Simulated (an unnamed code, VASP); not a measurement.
**One calculation of GaCu, two programs**

```
Ga Cu
1.0
     0.00000    2.54342    2.54342
     2.54342    0.00000    2.54342
     2.54342    2.54342    0.00000
Ga Cu
1 1
Direct
  0.50000 0.50000 0.50000
  0.00000 0.00000 0.00000
```

Alike in both runs: functional PBE; k mesh 18 × 18 × 18; occupations gaussian, width 0.1 eV; no spin polarisation.

The unnamed code relaxed the structure, and its values are those at the end. VASP's run is a single point on that final structure, the one shown.

```csv
,VASP,unnamed code
version,VASP 6.6.1,unnamed code
potentials or method,"VASP PAW PBE potentials, release 64 (Ga_d, Cu)","scalar-relativistic, plane waves, PAW"
plane-wave cutoff (eV),520,420
valence electrons in the cell,24,32
```

The unnamed code gave:

| Property | Result |
| --- | --- |
| gap on the k mesh at the Fermi level (eV) | none |
| pressure (GPa) | 0.0 |

What did VASP give for the same quantities?

gap on the k mesh at the Fermi level (eV): none; pressure (GPa): 0.1.

A gap of «none» marks a metal or a gap that the smearing closes. The functional is the same, so the differences come from potentials, cutoffs and numerics. VASP's potentials hold 24 valence electrons a cell and the unnamed code's 32, so a difference there can come from the potentials and not from the codes.

Cost of the runs:

- unnamed code: 16 s of wall time on 1 thread of an Arm Neoverse V1, started by `dft run input.yaml --threads 1 --pin off --max-ram 2048MiB --backend cpu --events-out ev --progress --plain --runs-dir out`.

Each run was timed once on a shared host, so it is rough. The unnamed code's time covers its whole relaxation, of 2 steps. The unnamed code was a development build. These times show the scale of the cost.
